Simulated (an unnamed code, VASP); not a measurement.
One calculation of TaN, two programs

File INCAR:

```
ALGO     = Normal         # electronic algorithm
EDIFF    = 1E-8           # SCF threshold, eV
ENCUT    = 520            # plane-wave cutoff, eV
GGA      = PS             # functional
GGA_COMPAT= F            
ISIF     = 2              # what is computed and relaxed
ISMEAR   = -1             # smearing method
LASPH    = T              # aspherical terms in the spheres
LCHARG   = F              # write CHGCAR
LEFG     = T            
LREAL    = F              # projectors in reciprocal space
LWAVE    = F              # write WAVECAR
NBANDS   = 33             # bands
NELM     = 120            # most SCF steps
PREC     = Accurate       # precision mode
SIGMA    = 0.01           # smearing width, eV
```

Contents of KPOINTS:

```
k-points
0
Gamma
  6 6 9
```

POSCAR

```
TaN
1.0
    5.0899302701      0.0000000000      0.0000000000
   -2.5449651350      4.4080089174      0.0000000000
    0.0000000000      0.0000000000      2.8515751625
Ta N
3 3
Direct
    0.3333333333      0.6666666667      0.5000000000
    0.6666666667      0.3333333333      0.5000000000
    0.0000000000      0.0000000000      0.0000000000
    0.3928500000      0.0000000000      0.0000000000
    0.6071500000      0.6071500000      0.0000000000
    0.0000000000      0.3928500000      0.0000000000
```

Input for the unnamed code:

```yaml
crystal:
  lattice:
    - [5.0899302701, 0.0, 0.0]
    - [-2.544965135, 4.4080089174, 0.0]
    - [0.0, 0.0, 2.8515751625]
  atoms:
    - { symbol: Ta, position: [0.3333333333, 0.6666666667, 0.5] }
    - { symbol: Ta, position: [0.6666666667, 0.3333333333, 0.5] }
    - { symbol: Ta, position: [0.0, 0.0, 0.0] }
    - { symbol: "N", position: [0.39285, 0.0, 0.0] }
    - { symbol: "N", position: [0.60715, 0.60715, 0.0] }
    - { symbol: "N", position: [0.0, 0.39285, 0.0] }
kpoints:
  mp_grid: { grid: [6, 6, 9] }
scf:
  occupations: { method: fermi_dirac, width: 0.01 }
hamiltonian:
  xc: pbesol
  pseudopotentials: { kind: all_electron, datasets: crystal }
output:
  forces: true
  stress: true
  eigenvalues: true
  efg: { contact_densities: true }
```

Change from the starting cell: volume scaled by 0.94, crystal datasets.

Alike in both runs: task electric field gradients; functional PBEsol; k mesh 6 × 6 × 9; occupations fermi-dirac, width 0.01 eV; no spin polarisation.

```csv
,VASP,unnamed code
version,VASP 6.6.1,unnamed code
potentials or method,"VASP PAW PBE potentials, release 64 (Ta_pv, N), cutoff 520 eV","all-electron PAW with datasets made for the crystal, scalar-relativistic"
```

VASP gave:

| Item | Value |
| --- | --- |
| pressure (GPa) | 19.9 |
| traceless stress, the component that is largest in VASP (GPa) | -0.08 |
| rms of the force components (eV/Å) | 0.130 |
| size of Vzz on the site where it differs most (V/Å²) | 208.3 |

Task: What did the unnamed code give for the same quantities?

Result: Pressure (GPa): 18.5; traceless stress, the component that is largest in VASP (GPa): 0.14; rms of the force components (eV/Å): 0.116; size of Vzz on the site where it differs most (V/Å²): 133.5.

VASP's potentials were made for PBE, not for PBEsol. Atom by atom the forces differ by 0.014 eV/Å (rms over components). The unnamed code ran all-electron here, and VASP with PAW potentials.

Spin-orbit coupling is off throughout.

How long it took:

|  | unnamed code | VASP |
| --- | --- | --- |
| wall time | 70 s | not given |
| run on | 2 threads | 1 core |
| processor | Arm Neoverse V1 | Intel Xeon Platinum 8259CL (Skylake/Cascade Lake) |
| launch command | `dft run input.yaml --threads 2 --pin off --max-ram 8192MiB --backend cpu --events-out ev --progress --plain --runs-dir out` | `mpirun -np 1 vasp_std > vasp.out` |

Each time is that of a single run on a host shared with other jobs, which can slow it. A run may also have computed things that aren't shown. The unnamed code was a development build.
